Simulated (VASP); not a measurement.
# Se (Pnma) in VASP: relaxation of cell and atoms with PBE

Aim: the relaxation of cell and atoms of Se with PBE.

All numbers are computed with VASP 6.6.1; they aren't measurements. Logs are shortened: lines on timing, memory, paths and dates and some standing lists are left out, and cuts for length are marked.

### 1 The cell of the first run

Symmetry: Pnma, No. 62, orthorhombic system. Conventional cell: a = 9.742 Å, b = 4.248 Å, c = 6.331 Å, α = 90.00°, β = 90.00°, γ = 90.00°. Se (site symmetry m) has 3 Se at 2.19 to 2.97 Å within 3.0 Å. Within 3.0 Å of Se (site symmetry m) lie 3 Se at 2.19 to 2.97 Å.

The cell was generated, and may not be a known phase.

### 2 Relaxation of cell and atoms, PBE

File INCAR:

```
ALGO = Normal ; EDIFF = 1E-7
EDIFFG = -0.01 ; ENCUT = 500
GGA = PE ; GGA_COMPAT = F
IBRION = 2 ; ISIF = 3
ISMEAR = 0 ; LASPH = T
LCHARG = F ; LREAL = F
LWAVE = F ; NELM = 120
NELMIN = 4 ; NSW = 100
PREC = Accurate ; SIGMA = 0.02
```

File KPOINTS:

```
k-points
0
Gamma
  4 6 4
```

File POSCAR:

```
Se
1.0
    9.7419973012      0.0000000000      0.0000000000
    0.0000000000      4.2483640794      0.0000000000
    0.0000000000      0.0000000000      6.3307029730
Se
8
Direct
    0.1550918791      0.2500000000      0.5135014696
    0.3449081209      0.7500000000      0.0135014696
    0.6550918791      0.2500000000      0.9864985304
    0.8449081209      0.7500000000      0.4864985304
    0.9991269310      0.7500000000      0.7385056803
    0.5008730690      0.2500000000      0.2385056803
    0.4991269310      0.7500000000      0.7614943197
    0.0008730690      0.2500000000      0.2614943197
```

Potentials or basis: VASP PAW PBE potentials, release 64 (Se).

Command:

```bash
$ cat potpaw_PBE.64/Se/POTCAR > POTCAR
$ mpirun -np 1 vasp_std > vasp.out
```

OUTCAR:

```text
EDIFF = 1E-7
   EDIFFG = -0.01
   ENCUT = 500
   GGA = PE
   IBRION = 2
   ISIF = 3
   ISMEAR = 0
   LASPH = T
   LREAL = F
   NELM = 120
   NELMIN = 4
   NSW = 100
   PREC = Accurate

 ion  position               nearest neighbor table
   1  0.155  0.250  0.514-   8 2.19
   2  0.345  0.750  0.014-   7 2.19
   3  0.655  0.250  0.986-   6 2.19
   4  0.845  0.750  0.486-   5 2.19
   5  0.999  0.750  0.739-   4 2.19
   6  0.501  0.250  0.239-   3 2.19
   7  0.499  0.750  0.761-   2 2.19
   8  0.001  0.250  0.261-   1 2.19

  LATTYP: Found a simple orthorhombic cell.
 ALAT       =     4.2483640794
 B/A-ratio  =     1.4901507627
 C/A-ratio  =     2.2931173315

  Lattice vectors:

 A1 = (   0.0000000000,   4.2483640794,   0.0000000000)
 A2 = (   0.0000000000,   0.0000000000,   6.3307029730)
 A3 = (   9.7419973012,   0.0000000000,   0.0000000000)

Analysis of symmetry for initial positions (statically):
=====================================================================
 Subroutine PRICEL returns:
 Original cell was already a primitive cell.

 Routine SETGRP: Setting up the symmetry group for a
 simple orthorhombic supercell.

 Subroutine GETGRP returns: Found  8 space group operations
 (whereof  2 operations were pure point group operations)
 out of a pool of  8 trial point group operations.

The static configuration has the point symmetry S_2 .
 The point group associated with its full space group is D_2h.

Analysis of symmetry for dynamics (positions and initial velocities):
=====================================================================
 Subroutine PRICEL returns:
 Original cell was already a primitive cell.

 Routine SETGRP: Setting up the symmetry group for a
 simple orthorhombic supercell.

 Subroutine GETGRP returns: Found  8 space group operations
 (whereof  2 operations were pure point group operations)
 out of a pool of  8 trial point group operations.

The dynamic configuration has the point symmetry S_2 .
 The point group associated with its full space group is D_2h.

 Subroutine INISYM returns: Found  8 space group operations
 (whereof  2 operations are pure point group operations),
 and found     1 'primitive' translations

----------------------------------------------------------------------------------------

                                     Primitive cell

  volume of cell :     262.0123

  direct lattice vectors                    reciprocal lattice vectors
     9.741997301  0.000000000  0.000000000     0.102648355  0.000000000  0.000000000
     0.000000000  4.248364079  0.000000000     0.000000000  0.235384723  0.000000000
     0.000000000  0.000000000  6.330702973     0.000000000  0.000000000  0.157960341

  length of vectors
     9.741997301  4.248364079  6.330702973     0.102648355  0.235384723  0.157960341

  position of ions in fractional coordinates (direct lattice)
     0.155091879  0.250000000  0.513501470
     0.344908121  0.750000000  0.013501470
     0.655091879  0.250000000  0.986498530
     0.844908121  0.750000000  0.486498530
     0.999126931  0.750000000  0.738505680
     0.500873069  0.250000000  0.238505680
     0.499126931  0.750000000  0.761494320
     0.000873069  0.250000000  0.261494320

  ion indices of the primitive-cell ions
   primitive index   ion index
                 1           1
                 2           2
                 3           3
                 4           4
                 5           5
                 6           6
                 7           7
                 8           8

----------------------------------------------------------------------------------------

 KPOINTS: k-points

Automatic generation of k-mesh.
 Grid dimensions read from file:
 generate k-points for:    4    6    4

 Generating k-lattice:

  Cartesian coordinates                     Fractional coordinates (reciprocal lattice)
     0.025662089  0.000000000  0.000000000     0.250000000  0.000000000  0.000000000
     0.000000000  0.039230787  0.000000000     0.000000000  0.166666667  0.000000000
     0.000000000  0.000000000  0.039490085     0.000000000  0.000000000  0.250000000

  Length of vectors
     0.025662089  0.039230787  0.039490085

  Shift w.r.t. Gamma in fractional coordinates (k-lattice)
     0.000000000  0.000000000  0.000000000

 Subroutine IBZKPT returns following result:
 ===========================================

 Found     36 irreducible k-points:

 Following reciprocal coordinates:
            Coordinates               Weight
  0.000000  0.000000  0.000000      1.000000
  0.250000  0.000000  0.000000      2.000000
  0.500000  0.000000  0.000000      1.000000
  0.000000  0.166667  0.000000      2.000000
  0.250000  0.166667  0.000000      4.000000
  0.500000  0.166667  0.000000      2.000000
[... 16 lines left out ...]
  0.250000  0.500000  0.250000      4.000000
  0.500000  0.500000  0.250000      2.000000
 [... further k-points ...]
   k-points           NKPTS =     36   k-points in BZ     NKDIM =     36   number of bands    NBANDS=     29
   number of dos      NEDOS =    301   number of ions     NIONS =      8
   total plane-waves  NPLWV = 110592
   dimension x,y,z NGX =    72 NGY =   32 NGZ =   48
   dimension x,y,z NGXF=   144 NGYF=   64 NGZF=   96
   ions per type =               8
   NGX,Y,Z   is equivalent  to a cutoff of  12.29, 12.52, 12.60 a.u.
   NGXF,Y,Z  is equivalent  to a cutoff of  24.57, 25.04, 25.21 a.u.
 SYSTEM =  unknown system
   PREC   = accura    normal or accurate (medium, high low for compatibility)
   ISTART =      0    job   : 0-new  1-cont  2-samecut
   ICHARG =      2    charge: 1-file 2-atom 10-const
   ISPIN  =      1    spin polarized calculation?
   LNONCOLLINEAR =      F non collinear calculations
   LSORBIT =      F    spin-orbit coupling
   LASPH  =      T    aspherical Exc in radial PAW
   ENCUT  =  500.0 eV  36.75 Ry    6.06 a.u.  17.76  7.75 11.54*2*pi/ulx,y,z
   NELM   =    120;   NELMIN=  4; NELMDL= -5     # of ELM steps
   EDIFF  = 0.1E-06   stopping-criterion for ELM
   LREAL  =      F    real-space projection
   EDIFFG = -.1E-01   stopping-criterion for IOM
   NSW    =    100    number of steps for IOM
   IBRION =      2    ionic relax: 0-MD 1-quasi-New 2-CG
   NFREE  =      1    steps in history (QN), initial steepest desc. (CG)
   ISIF   =      3    stress and relaxation
   ISYM   =      2    0-nonsym 1-usesym 2-fastsym
   POTIM  = 0.5000    time-step for ionic-motion
   TEBEG  =    0.0;   TEEND  =   0.0 temperature during run
   PSTRESS=    0.0 pullay stress
   NELECT =      48.0000    total number of electrons
   NUPDOWN=      -1.0000    fix difference up-down
   EMIN   =  10.00;   EMAX   =-10.00  energy-range for DOS
   EFERMI =   0.00;   METHOD = LEGACY
   ISMEAR =     0;   SIGMA  =   0.02  broadening in eV -4-tet -1-fermi 0-gaus
   EFERMI_NEDOS =   21; number of points for ismear=-14 and -15
   IALGO  =     38    algorithm
   IMIX   =      4    mixing-type and parameters
     AMIX     =   0.40;   BMIX     =  1.00
     AMIX_MAG =   1.60;   BMIX_MAG =  1.00
  volume/ion in A,a.u.               =      32.75       221.02
  Fermi-wavevector in a.u.,A,eV,Ry     =   0.929782  1.757034 11.762175  0.864495
  Thomas-Fermi vector in A             =   2.056102
   LORBIT       =      0    0 simple, 1 ext, 2 COOP (PROOUT), +10 PAW based schemes
   GGA     = PE    functional components
   LHFCALC =     F    Hartree Fock is set to
   AEXX    =    0.0000 exact exchange contribution
   IVDW    =     0    specifies the selected vdW correction
   LEPSILON=     F    determine dielectric tensor
   LRPA    =     F    only Hartree local field effects (RPA)
 conjugate gradient relaxation of ions
 non-spin polarized calculation
 Gauss-broadening in eV      SIGMA  =   0.02
  energy-cutoff  :      500.00
  volume of cell :      262.01
 maximum number of plane-waves:      6684
 NGX is ok and might be reduce to    72

--------------------------------------- Ionic step        1  -------------------------------------------

 number of electron      47.9999992 magnetization

 Free energy of the ion-electron system (eV)
  ---------------------------------------------------
  ext. energy  EPLUGINS =         0.00000000
  ---------------------------------------------------
  free energy    TOTEN  =       -27.57348849 eV

  energy without entropy =      -27.57348849  energy(sigma->0) =      -27.57348849

------------------------ aborting loop because EDIFF is reached ----------------------------------------

  FORCE on cell =-STRESS in cart. coord.  units (eV):
  Direction    XX          YY          ZZ          XY          YZ          ZX
  --------------------------------------------------------------------------------------
  -------------------------------------------------------------------------------------
  Total        0.2979786      0.0369403      0.5049395      0.0000000      0.0000000      0.0000000
  in kB        1.8221072      0.2258859      3.0876513      0.0000000      0.0000000      0.0000000
  external PRESSURE =       1.7118815 kB  Pullay stress =       0.0000000 kB
[... 107 lines left out ...]
  FREE ENERGIE OF THE ION-ELECTRON SYSTEM (eV)
  ---------------------------------------------------
  free  energy   TOTEN  =       -27.5740188630 eV

  energy  without entropy=      -27.5740188630  energy(sigma->0) =      -27.57401886

[... ionic steps 4 to 13 ...]

--------------------------------------- Ionic step       14  -------------------------------------------

 number of electron      47.9999994 magnetization

------------------------ aborting loop because EDIFF is reached ----------------------------------------

  FORCE on cell =-STRESS in cart. coord.  units (eV):
  Direction    XX          YY          ZZ          XY          YZ          ZX
  --------------------------------------------------------------------------------------
  -------------------------------------------------------------------------------------
  Total       -0.2220679      0.0225319     -0.1528107      0.0000000     -0.0000000      0.0000000
  in kB       -1.3288601      0.1348313     -0.9144228      0.0000000     -0.0000000      0.0000000
  external PRESSURE =      -0.7028172 kB  Pullay stress =       0.0000000 kB
[... 69 lines left out ...]
  energy  without entropy=      -27.5761067561  energy(sigma->0) =      -27.57610676

--------------------------------------- Ionic step       16  -------------------------------------------

 number of electron      47.9999994 magnetization

 Free energy of the ion-electron system (eV)
  ---------------------------------------------------
  ext. energy  EPLUGINS =         0.00000000
  ---------------------------------------------------
  free energy    TOTEN  =       -27.57624393 eV

  energy without entropy =      -27.57624393  energy(sigma->0) =      -27.57624393

 E-fermi :   0.5828     XC(G=0):  -7.8660

 val. band max:        0.4837425159   @ k =   0.0000   0.0000   0.0000
 cond. band min:       1.6405418175   @ k =   0.0000   0.0000   0.0000
 fundamental gap:      1.1567993016
 Fermi energy:         0.5828467654

 k-point     1 :       0.0000    0.0000    0.0000
  band No.  band energies     occupation
      1     -14.3126      2.00000
      2     -14.1839      2.00000
      3     -12.8772      2.00000
      4     -12.8372      2.00000
      5     -10.5651      2.00000
      6     -10.4162      2.00000
[... 757 lines left out ...]
     28       2.6536      0.00000
     29       4.4311      0.00000

 [... further k-points ...]

------------------------ aborting loop because EDIFF is reached ----------------------------------------

  FORCE on cell =-STRESS in cart. coord.  units (eV):
  Direction    XX          YY          ZZ          XY          YZ          ZX
  --------------------------------------------------------------------------------------
  -------------------------------------------------------------------------------------
  Total       -0.0526486      0.0585083     -0.0095144      0.0000000      0.0000000      0.0000000
  in kB       -0.3152500      0.3503370     -0.0569704      0.0000000      0.0000000      0.0000000
  external PRESSURE =      -0.0072945 kB  Pullay stress =       0.0000000 kB
[... 23 lines left out ...]
  FREE ENERGIE OF THE ION-ELECTRON SYSTEM (eV)
  ---------------------------------------------------
  free  energy   TOTEN  =       -27.5762439347 eV

  energy  without entropy=      -27.5762439347  energy(sigma->0) =      -27.57624393

 reached required accuracy - stopping structural energy minimisation
```

Wall time 44 min (1 thread of AMD EPYC (Zen 3), shared host); peak memory 0.41 GiB.

Results:

```yaml
Free_energy: -27.5762 eV
Relaxed_volume: 33.45 Å³/atom
Relaxed_cell: a = 9.775 Å, b = 4.235 Å, c = 6.463 Å, α = 90.00°, β = 90.00°, γ = 90.00°
Space_group_after_relaxing_to_0.1_Å: Pnma (No. 62)
Energy_gained_by_relaxing: 0.3 meV/atom
Ionic_steps: 16
Pressure_after_relaxing: 0.0 GPa
Largest_force_after_relaxing: 0.008 eV/Å
Band_gap_on_the_k_mesh: 1.16 eV
```

Forces on the atoms (eV/Å):
```
Se   0.007  0.000 -0.001
Se  -0.007  0.000 -0.001
Se   0.007  0.000  0.001
Se  -0.007  0.000  0.001
Se   0.000  0.000 -0.007
Se   0.000  0.000 -0.007
Se   0.000  0.000  0.007
Se   0.000  0.000  0.007
```

The path:
| step | energy change (eV) | largest force (eV/Å) | pressure (GPa) | volume (Å³) |
| --- | --- | --- | --- | --- |
| 1 | 0.0000 | 0.0564 | 0.17 | 262.01 |
| 2 | 0.0016 | 0.1590 | -0.27 | 263.34 |
| 3 | -0.0005 | 0.0167 | 0.02 | 262.45 |
| 4 | -0.0005 | 0.0182 | 0.02 | 262.46 |
| 5 | -0.0007 | 0.0200 | 0.02 | 262.66 |
| 6 | -0.0010 | 0.0287 | 0.01 | 263.28 |
| 7 | -0.0009 | 0.0519 | -0.01 | 264.52 |
| 8 | -0.0010 | 0.0366 | 0.00 | 263.74 |
| 9 | -0.0012 | 0.0355 | 0.00 | 263.87 |
| 10 | -0.0014 | 0.0317 | 0.00 | 264.25 |
| 11 | -0.0019 | 0.0245 | 0.00 | 265.03 |
| 12 | -0.0024 | 0.0168 | 0.00 | 266.57 |
| 13 | -0.0025 | 0.0195 | 0.00 | 267.30 |
| 14 | -0.0026 | 0.0330 | -0.07 | 267.74 |
| 15 | -0.0026 | 0.0168 | -0.05 | 267.58 |
| 16 | -0.0028 | 0.0075 | 0.00 | 267.57 |

Final structure:
```
Se
1.0
     9.77549    0.00000    0.00000
     0.00000    4.23488    0.00000
     0.00000    0.00000    6.46343
Se
8
Direct
  0.15479 0.25000 0.51331
  0.34521 0.75000 0.01331
  0.65479 0.25000 0.98669
  0.84521 0.75000 0.48669
  0.99864 0.75000 0.73434
  0.50136 0.25000 0.23434
  0.49864 0.75000 0.76566
  0.00136 0.25000 0.26566
```

Levels at points of the mesh, in eV from the valence-band top:
```
           k point  band 22  band 23  band 24  band 25  band 26  band 27
(0.00, 0.00, 0.00)    -0.22    -0.18     0.00     1.16     1.54     1.93
(0.50, 0.00, 0.00)    -0.38    -0.24    -0.24     1.39     1.39     2.05
(0.00, 0.50, 0.00)    -0.58    -0.35    -0.35     2.05     2.05     2.66
(0.50, 0.50, 0.00)    -0.49    -0.49    -0.49     2.36     2.36     2.36
(0.00, 0.00, 0.50)    -0.53    -0.37    -0.37     1.72     1.72     2.32
(0.50, 0.00, 0.50)    -0.55    -0.27    -0.27     1.76     1.76     2.30
(0.00, 0.50, 0.50)    -0.38    -0.34    -0.34     1.86     1.86     2.04
(0.50, 0.50, 0.50)    -0.23    -0.23    -0.23     1.91     1.91     1.91
```
